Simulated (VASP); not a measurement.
A run of VASP 6.6.1 is set up as follows.

INCAR

```
SYSTEM = GaN
  ALGO = Normal
  EDIFF = 1E-7
  ENCUT = 520
  GGA = CA
  ISIF = 2
  ISMEAR = 0
  LASPH = .True.
  LCHARG = .True.
  LELF = .True.
  LREAL = .False.
  LVHAR = .True.
  LWAVE = .False.
  NBANDS = 46
  NELM = 60
  PREC = Accurate
  SIGMA = 0.05
```

Contents of KPOINTS:

```
k-points
0
Gamma
  8 6 6
  0 0 0
```

POSCAR

```
GaN
1.0
   -3.1515767111      0.0000000000      0.0000000000
    0.0000000000      0.0000000000     -5.1382481593
    0.0000000000     -5.4586909876      0.0000000000
Ga N
4 4
Direct
    0.5000000000      0.0033677314      0.1666643473
    0.0000000000      0.0033677314      0.6666643473
    0.0000000000      0.5033677314      0.3333356527
    0.5000000000      0.5033677314      0.8333356527
    0.5000000000      0.6110257495      0.1666524027
    0.0000000000      0.6110257495      0.6666524027
    0.0000000000      0.1110257495      0.3333475973
    0.5000000000      0.1110257495      0.8333475973
```

Potentials or basis: VASP PAW LDA potentials, release 64 (Ga_d, N).

The run is started by

```bash
$ cat potpaw_LDA.64/Ga_d/POTCAR potpaw_LDA.64/N/POTCAR > POTCAR
$ mpirun -np 1 vasp_std > vasp.out
```

Q: Predict the pressure.

A: 1.9 GPa.

Q: Estimate the band gap on the k mesh.

A: 2.07 eV.

Forces on the atoms (eV/Å):
```
Ga   0.000 -0.001  0.825
Ga   0.000 -0.001  0.825
Ga   0.000  0.001  0.825
Ga   0.000  0.001  0.825
N    0.000 -0.002 -0.825
N    0.000 -0.002 -0.825
N    0.000  0.002 -0.825
N    0.000  0.002 -0.825
```

Caveat: the cell differs from its parent crystal (atoms displaced along a vibrational mode); the stress differs along the axes, from -4 to 5 GPa.

Run time: the LDA single point behind this (8 atoms in its input) took 4.2 min on one MPI rank of Intel Xeon Platinum 8259CL (Skylake/Cascade Lake). The host was shared, so the time is rough.
